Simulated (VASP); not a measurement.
Write the native input for VASP 6.6.1 that does the following.

| Property | Result |
| --- | --- |
| Task | single point |
| Functional | PBEsol |
| Potentials or basis | VASP PAW PBE potentials, release 64 (Na_pv) |
| Cutoff | 500 eV |
| k mesh | 11 × 11 × 11 |
| Occupations | fermi-dirac, width 0.03 eV |
| Spin | no spin polarisation |
| Dipole correction | no |
| Further INCAR settings | ALGO = Normal; EDIFF = 1e-06; NBANDS = 10 |

The structure of Na lies in POSCAR:

```
Na
1.0
   -2.1175000000      2.1175000000      2.0963250000
    2.1175000000     -2.1175000000      2.0963250000
    2.1175000000      2.1175000000     -2.0963250000
Na
1
Direct
    0.0000000000      0.0000000000      0.0000000000
```

This cell differs from its parent crystal: zz strain of -1 %.

These files were run (other wordings do the same):

INCAR

```
SYSTEM = Na
ALGO = Normal
EDIFF = 1E-6
ENCUT = 500
GGA = PS
GGA_COMPAT = .False.
ISIF = 2
ISMEAR = -1
LASPH = .True.
LCHARG = .True.
LELF = .True.
LREAL = .False.
LVHAR = .True.
LWAVE = .False.
NBANDS = 10
NELM = 120
PREC = Accurate
SIGMA = 0.03
```

KPOINTS

```
k-points
0
Gamma
  11 11 11
  0 0 0
```

Potentials or basis: VASP PAW PBE potentials, release 64 (Na_pv).

Launch:

```sh
$ cat potpaw_PBE.64/Na_pv/POTCAR > POTCAR
$ mpirun -np 1 vasp_std > vasp.out
```

It gave:

* Pressure: -0.3 GPa
* Band gap on the k mesh: zero (an odd number of electrons rules out a gap without spin polarisation)

Caveat: the cell differs from its parent crystal (zz strain of -1 %); the PAW data sets were made with another functional, which shifts forces and pressure a little.

Wall time 18 s on 1 thread of Intel Xeon 8481C, on a shared host, peak memory 0.17 GiB.
